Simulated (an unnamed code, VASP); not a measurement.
# Tl2PbCl4 in VASP and in the unnamed code

```
CELL_PARAMETERS angstrom
7.65286 0.00000 0.00000
0.00000 7.65286 0.00000
0.00000 0.00000 3.86513
ATOMIC_POSITIONS crystal
Tl 0.50000 0.00000 0.50000
Tl 0.00000 0.50000 0.50000
Pb 0.00000 0.00000 0.00000
Cl 0.25343 0.74657 0.00000
Cl 0.25343 0.25343 0.00000
Cl 0.74657 0.74657 0.00000
Cl 0.74657 0.25343 0.00000
```

Alike in both runs: task single point; functional r2SCAN; dispersion rVV10; k mesh 4 × 4 × 8; occupations fermi-dirac, width 0.03 eV; no spin polarisation.

|  | VASP | unnamed code |
| --- | --- | --- |
| version | VASP 6.6.1 | unnamed code |
| potentials or method | VASP PAW PBE potentials, release 64 (Tl_d, Pb_d, Cl) | plane waves, PAW |
| plane-wave cutoff (eV) | 520 | 500 |
| valence electrons in the cell | 68 | 68 |

```tsv
	VASP	unnamed code	unnamed code less VASP
pressure (GPa)	0.0	0.0	-0.02
rms of the force components (eV/Å)	0.004	0.001	-0.0024
```

VASP's potentials were made for PBE, not for r2SCAN. Atom by atom the forces differ by 0.005 eV/Å (rms over components).

Spin-orbit coupling is off throughout.

Run times:

- unnamed code: 19 s of wall time on 4 threads of an AMD EPYC 7R43 (Zen 3), started by `dft run input.yaml --threads 4 --pin off --max-ram 4608MiB --backend cpu --events-out ev --progress --plain --runs-dir out`.

Each time is that of a single run on a host shared with other jobs, which can slow it. A run may also have computed things that aren't shown. The unnamed code was a development build. These times show the scale of the cost.
